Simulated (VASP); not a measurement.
# Mg (P-6m2) in VASP: further runs, part 2 of 2

VASP 6.6.1.

### 3 Relaxation of cell and atoms, PBE

This run uses another cell than the first one, of 26.75 Å³/atom, 1.132 times its volume.

INCAR reads:

```
PREC = Accurate ; ENCUT = 600
EDIFF = 1E-7 ; ISMEAR = 0
SIGMA = 0.1 ; LREAL = F
LASPH = T ; NELM = 120
ALGO = Normal ; ISIF = 3
LWAVE = F ; LCHARG = F
GGA = PE ; IBRION = 2
NSW = 90 ; EDIFFG = -0.0325
GGA_COMPAT = F ; NELMIN = 4
```

KPOINTS reads:

```
regular mesh
0
Gamma
  6 6 2
```

POSCAR reads:

```
Mg
1.0
    3.1844317328      0.0000000000      0.0000000000
   -1.5922158664      2.7577987773      0.0000000000
    0.0000000000      0.0000000000     15.2307071590
Mg
5
Direct
    0.0000000000      0.0000000000      0.8405915368
    0.6666666667      0.3333333333      0.6693208084
    0.0000000000      0.0000000000      0.5000000000
    0.6666666667      0.3333333333      0.3306791916
    0.0000000000      0.0000000000      0.1594084632
```

Potentials or basis: VASP PAW PBE potentials, release 64 (Mg).

Command:

```
$ cat potpaw_PBE.64/Mg/POTCAR > POTCAR
$ mpirun -np 1 vasp_std > vasp.out
```

OUTCAR:

```text
PREC = Accurate
   ENCUT = 600
   EDIFF = 1E-7
   ISMEAR = 0
   LREAL = F
   LASPH = T
   NELM = 120
   ISIF = 3
   GGA = PE
   IBRION = 2
   NSW = 90
   EDIFFG = -0.0325
   NELMIN = 4

 ion  position               nearest neighbor table
   1  0.000  0.000  0.841-   2 3.19   2 3.19   2 3.19
   2  0.667  0.333  0.669-   3 3.17   3 3.17   3 3.17   1 3.19   1 3.19   1 3.19
   3  0.000  0.000  0.500-   2 3.17   4 3.17   2 3.17   4 3.17   2 3.17   4 3.17
   4  0.667  0.333  0.331-   3 3.17   3 3.17   3 3.17   5 3.19   5 3.19   5 3.19
   5  0.000  0.000  0.159-   4 3.19   4 3.19   4 3.19

  LATTYP: Found a hexagonal cell.
 ALAT       =     3.1844317328
 C/A-ratio  =     4.7828650249

  Lattice vectors:

 A1 = (   3.1844317328,   0.0000000000,   0.0000000000)
 A2 = (  -1.5922158664,   2.7577987773,   0.0000000000)
 A3 = (   0.0000000000,   0.0000000000,  15.2307071590)

Analysis of symmetry for initial positions (statically):
=====================================================================
 Subroutine PRICEL returns:
 Original cell was already a primitive cell.

 Routine SETGRP: Setting up the symmetry group for a
 hexagonal supercell.

 Subroutine GETGRP returns: Found 12 space group operations
 (whereof 12 operations were pure point group operations)
 out of a pool of 24 trial point group operations.

The static configuration has the point symmetry D_3h.

Analysis of symmetry for dynamics (positions and initial velocities):
=====================================================================
 Subroutine PRICEL returns:
 Original cell was already a primitive cell.

 Routine SETGRP: Setting up the symmetry group for a
 hexagonal supercell.

 Subroutine GETGRP returns: Found 12 space group operations
 (whereof 12 operations were pure point group operations)
 out of a pool of 24 trial point group operations.

The dynamic configuration has the point symmetry D_3h.

 Subroutine INISYM returns: Found 12 space group operations
 (whereof 12 operations are pure point group operations),
 and found     1 'primitive' translations

----------------------------------------------------------------------------------------

                                     Primitive cell

  volume of cell :     133.7564

  direct lattice vectors                    reciprocal lattice vectors
     3.184431733  0.000000000  0.000000000     0.314027771  0.181304018  0.000000000
    -1.592215866  2.757798777  0.000000000     0.000000000  0.362608037  0.000000000
     0.000000000  0.000000000 15.230707159     0.000000000  0.000000000  0.065656833

  length of vectors
     3.184431733  3.184431733 15.230707159     0.362608037  0.362608037  0.065656833

  position of ions in fractional coordinates (direct lattice)
     0.000000000  0.000000000  0.840591537
     0.666666667  0.333333333  0.669320808
     0.000000000  0.000000000  0.500000000
     0.666666667  0.333333333  0.330679192
     0.000000000  0.000000000  0.159408463

  ion indices of the primitive-cell ions
   primitive index   ion index
                 1           1
                 2           2
                 3           3
                 4           4
[... 36 lines left out ...]
  0.333333  0.333333  0.000000      2.000000
  0.000000  0.000000  0.500000      1.000000
  0.166667  0.000000  0.500000      6.000000
  0.333333  0.000000  0.500000      6.000000
  0.500000 -0.000000  0.500000      3.000000
  0.166667  0.166667  0.500000      6.000000
  0.333333  0.166667  0.500000     12.000000
  0.333333  0.333333  0.500000      2.000000
   k-points           NKPTS =     14   k-points in BZ     NKDIM =     14   number of bands    NBANDS=      9
   number of dos      NEDOS =    301   number of ions     NIONS =      5
   total plane-waves  NPLWV =  98784
   dimension x,y,z NGX =    28 NGY =   28 NGZ =  126
   dimension x,y,z NGXF=    56 NGYF=   56 NGZF=  252
   ions per type =               5
   NGX,Y,Z   is equivalent  to a cutoff of  14.62, 14.62, 13.75 a.u.
   NGXF,Y,Z  is equivalent  to a cutoff of  29.24, 29.24, 27.51 a.u.
 SYSTEM =  unknown system
   PREC   = accura    normal or accurate (medium, high low for compatibility)
   ISTART =      0    job   : 0-new  1-cont  2-samecut
   ICHARG =      2    charge: 1-file 2-atom 10-const
   ISPIN  =      1    spin polarized calculation?
   LNONCOLLINEAR =      F non collinear calculations
   LSORBIT =      F    spin-orbit coupling
   LASPH  =      T    aspherical Exc in radial PAW
   ENCUT  =  600.0 eV  44.10 Ry    6.64 a.u.   6.36  6.36 30.42*2*pi/ulx,y,z
   NELM   =    120;   NELMIN=  4; NELMDL= -5     # of ELM steps
   EDIFF  = 0.1E-06   stopping-criterion for ELM
   LREAL  =      F    real-space projection
   EDIFFG = -.3E-01   stopping-criterion for IOM
   NSW    =     90    number of steps for IOM
   IBRION =      2    ionic relax: 0-MD 1-quasi-New 2-CG
   NFREE  =      1    steps in history (QN), initial steepest desc. (CG)
   ISIF   =      3    stress and relaxation
   ISYM   =      2    0-nonsym 1-usesym 2-fastsym
   POTIM  = 0.5000    time-step for ionic-motion
   TEBEG  =    0.0;   TEEND  =   0.0 temperature during run
   PSTRESS=    0.0 pullay stress
   NELECT =      10.0000    total number of electrons
   NUPDOWN=      -1.0000    fix difference up-down
   EMIN   =  10.00;   EMAX   =-10.00  energy-range for DOS
   EFERMI =   0.00;   METHOD = LEGACY
   ISMEAR =     0;   SIGMA  =   0.10  broadening in eV -4-tet -1-fermi 0-gaus
   EFERMI_NEDOS =   21; number of points for ismear=-14 and -15
   IALGO  =     38    algorithm
   IMIX   =      4    mixing-type and parameters
     AMIX     =   0.40;   BMIX     =  1.00
     AMIX_MAG =   1.60;   BMIX_MAG =  1.00
  volume/ion in A,a.u.               =      26.75       180.53
  Fermi-wavevector in a.u.,A,eV,Ry     =   0.689663  1.303273  6.471399  0.475634
  Thomas-Fermi vector in A             =   1.770811
   LORBIT       =      0    0 simple, 1 ext, 2 COOP (PROOUT), +10 PAW based schemes
   GGA     = PE    functional components
   LHFCALC =     F    Hartree Fock is set to
   AEXX    =    0.0000 exact exchange contribution
   IVDW    =     0    specifies the selected vdW correction
   LEPSILON=     F    determine dielectric tensor
   LRPA    =     F    only Hartree local field effects (RPA)
 conjugate gradient relaxation of ions
 non-spin polarized calculation
 Gauss-broadening in eV      SIGMA  =   0.10
  energy-cutoff  :      600.00
  volume of cell :      133.76
 maximum number of plane-waves:      4492
 NGX is ok and might be reduce to    28
   NGX = 13   NGY = 13   NGZ = 61

--------------------------------------- Ionic step        1  -------------------------------------------

 number of electron      10.0000000 magnetization

 Free energy of the ion-electron system (eV)
  ---------------------------------------------------
  ext. energy  EPLUGINS =         0.00000000
  ---------------------------------------------------
  free energy    TOTEN  =        -6.87722757 eV

  energy without entropy =       -6.85310480  energy(sigma->0) =       -6.86516619

------------------------ aborting loop because EDIFF is reached ----------------------------------------

  FORCE on cell =-STRESS in cart. coord.  units (eV):
  Direction    XX          YY          ZZ          XY          YZ          ZX
  --------------------------------------------------------------------------------------
  -------------------------------------------------------------------------------------
  Total       -0.9422827     -0.9422827      1.0689454      0.0000000      0.0000000     -0.0000000
  in kB      -11.2869654    -11.2869654     12.8041730      0.0000000      0.0000000     -0.0000000
  external PRESSURE =      -3.2565860 kB  Pullay stress =       0.0000000 kB
[... 98 lines left out ...]
  FREE ENERGIE OF THE ION-ELECTRON SYSTEM (eV)
  ---------------------------------------------------
  free  energy   TOTEN  =        -6.9157919134 eV

  energy  without entropy=       -6.8979525434  energy(sigma->0) =       -6.90687223

[... ionic steps 4 to 31 ...]

--------------------------------------- Ionic step       32  -------------------------------------------

 number of electron      10.0000000 magnetization

------------------------ aborting loop because EDIFF is reached ----------------------------------------
[... 73 lines left out ...]
--------------------------------------- Ionic step       34  -------------------------------------------

 number of electron      10.0000000 magnetization

 Free energy of the ion-electron system (eV)
  ---------------------------------------------------
  ext. energy  EPLUGINS =         0.00000000
  ---------------------------------------------------
  free energy    TOTEN  =        -7.11509882 eV

  energy without entropy =       -7.10262513  energy(sigma->0) =       -7.10886197

 E-fermi :   2.5160     XC(G=0):  -8.4081

 val. band max:        2.4269152229   @ k =   0.3333   0.3333   0.5000
 cond. band min:       2.5383988216   @ k =   0.3333   0.3333   0.0000
 fundamental gap:      0.1114835987
 Fermi energy:         2.5160151817

 k-point     1 :       0.0000    0.0000    0.0000
  band No.  band energies     occupation
      1      -4.3871      2.00000
      2      -3.6429      2.00000
      3      -3.3639      2.00000
      4      -1.2313      2.00000
      5      -0.9399      2.00000
      6       2.6800      0.02041
      7       2.9367      0.00000
      8       8.0367      0.00000
      9       8.0520      0.00000
[... 186 lines left out ...]
  FREE ENERGIE OF THE ION-ELECTRON SYSTEM (eV)
  ---------------------------------------------------
  free  energy   TOTEN  =        -7.1150988216 eV

  energy  without entropy=       -7.1026251279  energy(sigma->0) =       -7.10886197

 reached required accuracy - stopping structural energy minimisation
```

CONTCAR:

```text
Mg
   1.00000000000000
     3.1600961640481073    0.0000000000000001   -0.0000000000000000
    -1.5800480820240537    2.7367235565425179    0.0000000000000000
    -0.0000000000000000    0.0000000000000000   13.5842718348008162
  Mg
     5
Direct
     0.0000000000000000    1.0000000000000000    0.8851709804515800
     0.6666666667000030    0.3333333332999970    0.6894935001691825
     0.0000000000000000    0.0000000000000000    0.5000000000000000
     0.6666666667000030    0.3333333332999970    0.3105064998308179
     0.0000000000000000    0.0000000000000000    0.1148290195484201

  0.00000000E+00  0.00000000E+00  0.00000000E+00
  0.00000000E+00  0.00000000E+00  0.00000000E+00
  0.00000000E+00  0.00000000E+00  0.00000000E+00
  0.00000000E+00  0.00000000E+00  0.00000000E+00
  0.00000000E+00  0.00000000E+00  0.00000000E+00
```

It took 12 min on 1 thread of Intel Xeon 6975P-C, shared host; peak memory 0.31 GiB.

What came out:

* Free energy: -7.1151 eV
* Relaxed volume: 23.50 Å³/atom
* Relaxed cell: a = 3.160 Å, b = 3.160 Å, c = 13.584 Å, α = 90.00°, β = 90.00°, γ = 120.00°
* Space group after relaxing (to 0.05 Å): P-6m2 (No. 187)
* Energy gained by relaxing: 47.6 meV/atom
* Ionic steps: 34
* Pressure after relaxing: 0.1 GPa
* Largest force after relaxing: 0.025 eV/Å
* Band gap on the k mesh: zero (band 5 reaches 2.70 eV, above the bottom of band 6 at 0.75 eV)

Forces in eV/Å, atoms in the order of the input:
```
Mg   0.000  0.000  0.015
Mg   0.000  0.000  0.025
Mg   0.000  0.000  0.000
Mg   0.000  0.000 -0.025
Mg   0.000  0.000 -0.015
```

The path:
| step | energy change (eV) | largest force (eV/Å) | pressure (GPa) | volume (Å³) |
| --- | --- | --- | --- | --- |
| 1 | 0.0000 | 0.2046 | -0.33 | 133.76 |
| 2 | -0.0262 | 0.1793 | -0.08 | 132.69 |
| 3 | -0.0386 | 0.1337 | 0.38 | 131.11 |
| 4 | -0.0389 | 0.1405 | 0.31 | 131.32 |
| 5 | -0.0425 | 0.1107 | 0.04 | 132.39 |
| 6 | -0.0436 | 0.0819 | -0.22 | 133.46 |
| 7 | -0.0462 | 0.0769 | -0.19 | 133.07 |
| 8 | -0.0524 | 0.0743 | -0.09 | 131.89 |
| 9 | -0.0581 | 0.1905 | 0.14 | 129.55 |
| 10 | -0.0606 | 0.1956 | 0.10 | 129.43 |
| 11 | -0.0677 | 0.2105 | -0.02 | 129.08 |
| 12 | -0.0794 | 0.2376 | -0.25 | 128.35 |
| 13 | -0.0938 | 0.2745 | -0.63 | 126.83 |
| 14 | -0.1442 | 0.3648 | -1.00 | 123.44 |
| 15 | -0.1166 | 0.2871 | -0.85 | 125.57 |
| 16 | -0.1416 | 0.3109 | -1.01 | 124.46 |
| 17 | -0.1474 | 0.3320 | -1.02 | 123.99 |
| 18 | -0.1478 | 0.3398 | -1.01 | 123.84 |
| 19 | -0.1507 | 0.3515 | -0.94 | 123.31 |
| 20 | -0.1516 | 0.3625 | -0.86 | 122.84 |
| 21 | -0.1564 | 0.3602 | -0.78 | 122.45 |
| 22 | -0.1692 | 0.3526 | -0.52 | 121.27 |
| 23 | -0.1870 | 0.3352 | 0.06 | 118.95 |
| 24 | -0.1891 | 0.2890 | 1.39 | 114.37 |
| 25 | -0.1939 | 0.3121 | 0.76 | 116.41 |
| 26 | -0.2050 | 0.2639 | 0.62 | 116.68 |
| 27 | -0.2264 | 0.1227 | 0.27 | 117.48 |
| 28 | -0.2183 | 0.1819 | -0.22 | 119.09 |
| 29 | -0.2310 | 0.0936 | 0.05 | 118.10 |
| 30 | -0.2342 | 0.0809 | -0.05 | 118.31 |
| 31 | -0.2355 | 0.0669 | -0.15 | 118.51 |
| 32 | -0.2365 | 0.0542 | -0.02 | 117.99 |
| 33 | -0.2371 | 0.0352 | 0.16 | 117.32 |
| 34 | -0.2379 | 0.0250 | 0.09 | 117.48 |

Final structure:
```cif
data_structure
_symmetry_space_group_name_H-M 'P 1'
_symmetry_Int_Tables_number 1
_cell_length_a 3.1601
_cell_length_b 3.1601
_cell_length_c 13.5843
_cell_angle_alpha 90.000
_cell_angle_beta 90.000
_cell_angle_gamma 120.000
_cell_volume 117.48
loop_
_atom_site_label
_atom_site_type_symbol
_atom_site_fract_x
_atom_site_fract_y
_atom_site_fract_z
_atom_site_occupancy
Mg1 Mg 0.00000 0.00000 0.88517 1
Mg2 Mg 0.66667 0.33333 0.68949 1
Mg3 Mg 0.00000 0.00000 0.50000 1
Mg4 Mg 0.66667 0.33333 0.31051 1
Mg5 Mg 0.00000 0.00000 0.11483 1
```

Caveat: the k points lie up to 0.38 Å⁻¹ apart in the final cell.
